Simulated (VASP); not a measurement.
The system is Hf.

```
CELL_PARAMETERS angstrom
4.47000 0.00000 0.00000
0.00000 4.47000 0.00000
0.00000 0.00000 4.47000
ATOMIC_POSITIONS crystal
Hf 0.00000 0.00000 0.00000
Hf 0.00000 0.50000 0.50000
Hf 0.50000 0.00000 0.50000
Hf 0.50000 0.50000 0.00000
```

This isn't the form of Hf at room conditions, which is hcp.

```yaml
Program: VASP 6.6.1
Task: relaxation of volume and atoms at fixed shape
Functional: PBEsol
Potentials_or_basis: VASP PAW PBE potentials, release 64 (Hf_pv)
Cutoff: 600 eV
k_mesh: 5 × 5 × 5
Occupations: methfessel-paxton, width 0.1 eV
Spin: no spin polarisation
```

At the start: pressure -5.2 GPa; volume 22.33 Å³/atom.

Where does the relaxation end?

Over 3 steps the energy falls by 17.8 meV/atom and the volume is 21.29 Å³/atom (-4.6 %); space group Fm-3m (No. 225, to 0.1 Å) before and after.

The path:
```
step  energy change (eV)  largest force (eV/Å)  pressure (GPa)  volume (Å³)
   1              0.0000                0.0000           -5.25        89.31
   2              0.0442                0.0000            7.83        80.19
   3             -0.0713                0.0000           -0.05        85.18
```

Final structure:
```cif
data_structure
_symmetry_space_group_name_H-M 'P 1'
_symmetry_Int_Tables_number 1
_cell_length_a 4.3999
_cell_length_b 4.3999
_cell_length_c 4.3999
_cell_angle_alpha 90.000
_cell_angle_beta 90.000
_cell_angle_gamma 90.000
_cell_volume 85.18
loop_
_atom_site_label
_atom_site_type_symbol
_atom_site_fract_x
_atom_site_fract_y
_atom_site_fract_z
_atom_site_occupancy
Hf1 Hf 0.00000 0.00000 0.00000 1
Hf2 Hf 0.00000 0.50000 0.50000 1
Hf3 Hf 0.50000 0.00000 0.50000 1
Hf4 Hf 0.50000 0.50000 0.00000 1
```

Caveat: the PAW data sets were made with another functional, which shifts forces and pressure a little.

Timing: the PBEsol cell relaxation behind this (4 atoms in its input) took 39 s of wall time on one MPI rank of AMD EPYC 9R45 (Zen 5). The command was `mpirun -np 1 vasp_std > vasp.out`. The host was shared with other jobs.
